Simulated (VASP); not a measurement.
# EuAlIr (P4/mmm) in VASP: notebook, part 2 of 2

VASP 6.6.1. The steps go on from the part before.

## Step 4: Relaxation of cell and atoms, PBE, collinear spin, ferromagnetic start

Contents of INCAR:

```
SYSTEM = EuAlIr
ALGO     = Normal         ! electronic algorithm
EDIFF    = 1E-6           ! SCF threshold, eV
EDIFFG   = -0.04          ! ionic threshold
ENCUT    = 600            ! plane-wave cutoff, eV
GGA      = PE             ! functional
IBRION   = 2              ! ionic algorithm
ISIF     = 3              ! what is computed and relaxed
ISMEAR   = 0              ! smearing method
ISPIN    = 2              ! spin polarisation
LASPH    = .TRUE.         ! aspherical terms in the spheres
LCHARG   = .FALSE.        ! write CHGCAR
LMAXMIX  = 6              ! l up to which the mixer works
LORBIT   = 11             ! projections on sites
LREAL    = .FALSE.        ! projectors in reciprocal space
LWAVE    = .FALSE.        ! write WAVECAR
MAGMOM   = 7 0 0          ! initial moments
NELM     = 150            ! most SCF steps
NSW      = 90             ! ionic steps
PREC     = Accurate       ! precision mode
SIGMA    = 0.1            ! smearing width, eV
```

Contents of KPOINTS:

```
k-points
0
G
  4 4 4
  0 0 0
```

Contents of POSCAR:

```
EuAlIr
1.0
    3.9657965400      0.0000000000      0.0000000000
    0.0000000000      3.9657965400      0.0000000000
    0.0000000000      0.0000000000      3.8986549100
Eu Al Ir
1 1 1
Direct
    0.5000000000      0.5000000000      0.0000000000
    0.0000000000      0.0000000000      0.0000000000
    0.0000000000      0.0000000000      0.5000000000
```

Potentials or basis: VASP PAW PBE potentials, release 64 (Eu, Al, Ir).

Command:

```console
$ cat potpaw_PBE.64/Eu/POTCAR potpaw_PBE.64/Al/POTCAR potpaw_PBE.64/Ir/POTCAR > POTCAR
$ mpirun -np 1 vasp_std > vasp.out
```

OUTCAR:

```text
SYSTEM = EuAlIr
   EDIFF = 1E-6
   EDIFFG = -0.04
   ENCUT = 600
   GGA = PE
   IBRION = 2
   ISIF = 3
   ISMEAR = 0
   ISPIN = 2
   LASPH = .TRUE.
   LORBIT = 11
   LREAL = .FALSE.
   NELM = 150
   NSW = 90
   PREC = Accurate

 ion  position               nearest neighbor table
   1  0.500  0.500  0.000-   2 2.80   2 2.80   2 2.80   2 2.80   3 3.42   3 3.42   3 3.42   3 3.42
                             3 3.42   3 3.42   3 3.42   3 3.42
   2  0.000  0.000  0.000-   3 1.95   3 1.95   1 2.80   1 2.80   1 2.80   1 2.80
   3  0.000  0.000  0.500-   2 1.95   2 1.95   1 3.42   1 3.42   1 3.42   1 3.42   1 3.42   1 3.42
                             1 3.42   1 3.42

  LATTYP: Found a simple tetragonal cell.
 ALAT       =     3.9657965400
 C/A-ratio  =     0.9830698249

  Lattice vectors:

 A1 = (   3.9657965400,   0.0000000000,   0.0000000000)
 A2 = (   0.0000000000,   3.9657965400,   0.0000000000)
 A3 = (   0.0000000000,   0.0000000000,   3.8986549100)

Analysis of symmetry for initial positions (statically):
=====================================================================
 Subroutine PRICEL returns:
 Original cell was already a primitive cell.

 Routine SETGRP: Setting up the symmetry group for a
 simple tetragonal supercell.

 Subroutine GETGRP returns: Found 16 space group operations
 (whereof 16 operations were pure point group operations)
 out of a pool of 16 trial point group operations.

The static configuration has the point symmetry D_4h.

Analysis of symmetry for dynamics (positions and initial velocities):
=====================================================================
 Subroutine PRICEL returns:
 Original cell was already a primitive cell.

 Routine SETGRP: Setting up the symmetry group for a
[... 129 lines left out ...]
   EFERMI =   0.00;   METHOD = LEGACY
   ISMEAR =     0;   SIGMA  =   0.10  broadening in eV -4-tet -1-fermi 0-gaus
   EFERMI_NEDOS =   21; number of points for ismear=-14 and -15
   IALGO  =     38    algorithm
   IMIX   =      4    mixing-type and parameters
     AMIX     =   0.40;   BMIX     =  1.00
     AMIX_MAG =   1.60;   BMIX_MAG =  1.00
  volume/ion in A,a.u.               =      20.44       137.93
  Fermi-wavevector in a.u.,A,eV,Ry     =   1.275505  2.410356 22.135507  1.626914
  Thomas-Fermi vector in A             =   2.408214
   LORBIT       =     11    0 simple, 1 ext, 2 COOP (PROOUT), +10 PAW based schemes
   GGA     = PE    functional components
   LHFCALC =     F    Hartree Fock is set to
   AEXX    =    0.0000 exact exchange contribution
   IVDW    =     0    specifies the selected vdW correction
   LEPSILON=     F    determine dielectric tensor
   LRPA    =     F    only Hartree local field effects (RPA)
 conjugate gradient relaxation of ions
 spin polarized calculation
 Gauss-broadening in eV      SIGMA  =   0.10
  energy-cutoff  :      600.00
  volume of cell :       61.32
 maximum number of plane-waves:      2068
 NGX is ok and might be reduce to    32
   NGX = 15   NGY = 15   NGZ = 15

--------------------------------------- Ionic step        1  -------------------------------------------

 number of electron      28.9999996 magnetization       6.6556389

 Free energy of the ion-electron system (eV)
  ---------------------------------------------------
  ext. energy  EPLUGINS =         0.00000000
  ---------------------------------------------------
  free energy    TOTEN  =       -19.99439510 eV

  energy without entropy =      -19.96610739  energy(sigma->0) =      -19.98025124

 E-fermi :   5.0073     XC(G=0): -10.9059

 val. band max:        4.9930516509   @ k =   0.2500   0.2500   0.0000
 cond. band min:       5.0757107494   @ k =   0.5000   0.2500   0.2500
 fundamental gap:      0.0826590985
 Fermi energy:         5.0072928693
[... 1926 lines left out ...]
     21       6.6000      0.00000
     22       6.6000      0.00000

[... ionic steps 4 to 9 ...]

--------------------------------------- Ionic step       10  -------------------------------------------

 number of electron      29.0000000 magnetization      -6.7665962

------------------------ aborting loop because EDIFF is reached ----------------------------------------
[... 69 lines left out ...]
--------------------------------------- Ionic step       12  -------------------------------------------

 number of electron      29.0000000 magnetization      -6.7694357

 Free energy of the ion-electron system (eV)
  ---------------------------------------------------
  ext. energy  EPLUGINS =         0.00000000
  ---------------------------------------------------
  free energy    TOTEN  =       -22.84120089 eV

  energy without entropy =      -22.81905283  energy(sigma->0) =      -22.83012686

 E-fermi :   2.9416     XC(G=0):  -9.4866

 val. band max:        2.9380004345   @ k =   0.5000   0.0000   0.2500
 cond. band min:       2.9450803333   @ k =   0.5000   0.5000   0.5000
 fundamental gap:      0.0070798988
 Fermi energy:         2.9415922266
[... 933 lines left out ...]
  FREE ENERGIE OF THE ION-ELECTRON SYSTEM (eV)
  ---------------------------------------------------
  free  energy   TOTEN  =       -22.8412008941 eV

  energy  without entropy=      -22.8190528329  energy(sigma->0) =      -22.83012686

 reached required accuracy - stopping structural energy minimisation

 total charge

# of ion       s       p       d       f       tot
--------------------------------------------------
    1        2.046   5.737   0.298   6.614  14.695
    2        0.519   0.402   0.000   0.000   0.922
    3        0.669   0.280   7.201   0.000   8.149
--------------------------------------------------
tot          3.234   6.419   7.498   6.614  23.766

 magnetization (x)

# of ion       s       p       d       f       tot
--------------------------------------------------
    1        0.009   0.103  -0.096  -6.597  -6.581
    2        0.006  -0.029   0.000   0.000  -0.023
    3        0.035  -0.011   0.370   0.000   0.394
--------------------------------------------------
tot          0.050   0.063   0.275  -6.597  -6.210
```

CONTCAR:

```text
EuAlIr
   1.00000000000000
     4.2829665548095530    0.0000000000000000    0.0000000000000000
     0.0000000000000000    4.2829665548095530    0.0000000000000000
    -0.0000000000000000    0.0000000000000000    4.5557177710440699
  Eu              Al              Ir
     1     1     1
Direct
     0.5000000000000000    0.5000000000000000    0.0000000000000000
     0.0000000000000000    0.0000000000000000    0.0000000000000000
     0.0000000000000000    0.0000000000000000    0.5000000000000000

  0.00000000E+00  0.00000000E+00  0.00000000E+00
  0.00000000E+00  0.00000000E+00  0.00000000E+00
  0.00000000E+00  0.00000000E+00  0.00000000E+00
```

It took 15 min on 1 thread of Intel Xeon 6975P-C (Granite Rapids), shared host; peak memory 0.29 GiB.

Results:

```yaml
Free_energy: -22.8412 eV
Relaxed_volume: 27.86 Å³/atom
Relaxed_cell: a = 4.283 Å, b = 4.283 Å, c = 4.556 Å, α = 90.00°, β = 90.00°, γ = 90.00°
Space_group_after_relaxing_to_0.05_Å: P4/mmm (No. 123)
Energy_gained_by_relaxing: 948.9 meV/atom
Ionic_steps: 12
Pressure_after_relaxing: -0.1 GPa
Net_moment: -6.77 μB per cell
Site_moments: Eu -6.58; Al -0.02; Ir +0.39 μB
Valence_electrons_inside_the_program's_atomic_spheres: Eu 14.70; Al 0.92; Ir 8.15
```

The path:
```
step  energy change (eV)  largest force (eV/Å)  pressure (GPa)  volume (Å³)
   1              0.0000                0.0000           40.14        61.32
   2              0.8618                0.0000           -7.29       112.86
   3             -2.6037                0.0000           -0.59        79.09
   4             -2.6786                0.0000            1.59        76.93
   5             -2.6945                0.0000            3.67        75.25
   6             -2.6948                0.0000            3.25        75.54
   7             -2.8352                0.0000            0.62        81.29
   8             -2.8461                0.0000           -0.34        84.08
   9             -2.8467                0.0000           -0.14        83.55
  10             -2.8467                0.0000           -0.25        83.71
  11             -2.8465                0.0000            0.13        83.36
  12             -2.8468                0.0000           -0.12        83.57
```

Final structure:
```
Eu Al Ir
1.0
     4.28297    0.00000    0.00000
     0.00000    4.28297    0.00000
     0.00000    0.00000    4.55572
Eu Al Ir
1 1 1
Direct
  0.50000 0.50000 0.00000
  0.00000 0.00000 0.00000
  0.00000 0.00000 0.50000
```

Caveat: the k points lie up to 0.37 Å⁻¹ apart in the final cell; the electronic state changed during the relaxation; the volume moved by over 15 % at a fixed basis, so the end points are rough; spin-orbit coupling is left out, which moves the levels of the heavy elements; without U or exact exchange the f levels are misplaced, which can close gaps and shift moments and volumes. The state reached can hang on the start; a lower one may exist.

## Step 5: Summary

| task | cell | cutoff (eV) | gap on the mesh (eV) | pressure (GPa) | moment (μB) |
| --- | --- | --- | --- | --- | --- |
| single point | a = 3.966, b = 3.966, c = 3.899 Å, 3 atoms | 520 | none | 40.1 | 6.66 |
| single point | a = 4.282, b = 4.282, c = 4.553 Å, 3 atoms | 520 | none | 0.1 | 6.77 |
| relaxation of cell and atoms | relaxed from a = 3.966, b = 3.966, c = 3.899 Å, 3 atoms | 600 | none | -0.1 | 6.77 |

Alike in all rows: level PBE; potentials or basis VASP PAW PBE potentials, release 64 (Eu, Al, Ir); spin collinear, ferromagnetic start; k mesh 4 × 4 × 4; smearing gaussian 0.1 eV.

Caveats: all runs use coarse meshes; spin-orbit coupling is left out, which moves the levels of the heavy elements; without U or exact exchange the f levels are misplaced, which can close gaps and shift moments and volumes; the electronic state changed during the relaxation (some runs); the volume moved by over 15 % at a fixed basis, so the end points are rough (some runs).

Absolute energies hang on the potentials; compare differences alone.
